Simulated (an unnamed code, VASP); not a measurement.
## MoS2 in VASP and in the unnamed code

INCAR

```
ALGO     = Normal         # electronic algorithm
DIPOL    = 0.5 0.5 0.649
EDIFF    = 1E-6           # SCF threshold, eV
ENCUT    = 400            # plane-wave cutoff, eV
GGA      = PS             # functional
GGA_COMPAT= F            
IDIPOL   = 3            
ISIF     = 2              # what is computed and relaxed
ISMEAR   = 0              # smearing method
IVDW     = 12             # dispersion correction
LASPH    = T              # aspherical terms in the spheres
LCHARG   = F              # write CHGCAR
LDIPOL   = T            
LREAL    = F              # projectors in reciprocal space
LWAVE    = F              # write WAVECAR
NBANDS   = 20             # bands
NELM     = 120            # most SCF steps
NELMDL   = -8           
PREC     = Accurate       # precision mode
SIGMA    = 0.04           # smearing width, eV
```

KPOINTS

```
k-points
0
Gamma
  12 12 1
```

Contents of POSCAR:

```
MoS2
1.0
    3.1167675956      0.0000000000      0.0000000000
   -1.5583837978      2.6991999155      0.0000000000
    0.0000000000      0.0000000000     25.0275625863
S Mo
2 1
Direct
    0.3333333333      0.6666666667      0.5854691729
    0.3333333333      0.6666666667      0.7117825498
    1.0000000000      0.0000000000      0.6493964663
```

Input for the unnamed code:

```yaml
crystal:
  lattice:
    - [3.1167675956, 0.0, 0.0]
    - [-1.5583837978, 2.6991999155, 0.0]
    - [0.0, 0.0, 25.0275625863]
  atoms:
    - { symbol: S, position: [0.3333333333, 0.6666666667, 0.5854691729] }
    - { symbol: Mo, position: [1.0, 0.0, 0.6493964663] }
    - { symbol: S, position: [0.3333333333, 0.6666666667, 0.7117825498] }
basis:
  ecutwfc: 420
kpoints:
  mp_grid: { grid: [12, 12, 1] }
hamiltonian:
  xc: pbesol
  dispersion: d3bj
scf:
  occupations: { method: gaussian, width: 0.04 }
  n_extra_bands: 7
  max_iter: 160
output:
  forces: true
  eigenvalues: true
  write_density: true
  write_potential: true
  elf: true
  volumetric_format: npy
efield:
  axis: 3
  dipole_correction: true
```

Alike in both runs: task single point; functional PBEsol; dispersion D3(BJ); k mesh 12 × 12 × 1; occupations gaussian, width 0.04 eV; no spin polarisation.

```csv
,VASP,unnamed code
version,VASP 6.6.1,unnamed code
potentials or method,"VASP PAW PBE potentials, release 64 (S, Mo_sv), cutoff 400 eV","scalar-relativistic, plane waves, PAW"
valence electrons in the cell,26,26
```

```csv
,VASP,unnamed code,unnamed code less VASP
gap on the k mesh at the Fermi level (eV),1.85,1.85,-0.003
least direct gap on the mesh (eV),1.93,1.92,-0.005
rms of the force components (eV/Å),0.284,0.285,+0.0011
```

VASP's potentials were made for PBE, not for PBEsol.

Cost of the runs:

|  | VASP | unnamed code |
| --- | --- | --- |
| wall time | not given | 5.3 s |
| run on | 1 core | 2 threads |
| processor | Intel Xeon 6975P-C | Intel Xeon Platinum 8259CL (Skylake/Cascade Lake) |
| launch command | `mpirun -np 1 vasp_std > vasp.out` | `dft run input.yaml --threads 2 --pin off --max-ram 5120MiB --backend cpu --events-out ev --progress --plain --runs-dir out` |

Each time is that of a single run on a shared host, so it is rough. A time includes anything else that the run computed. The unnamed code was a development build.
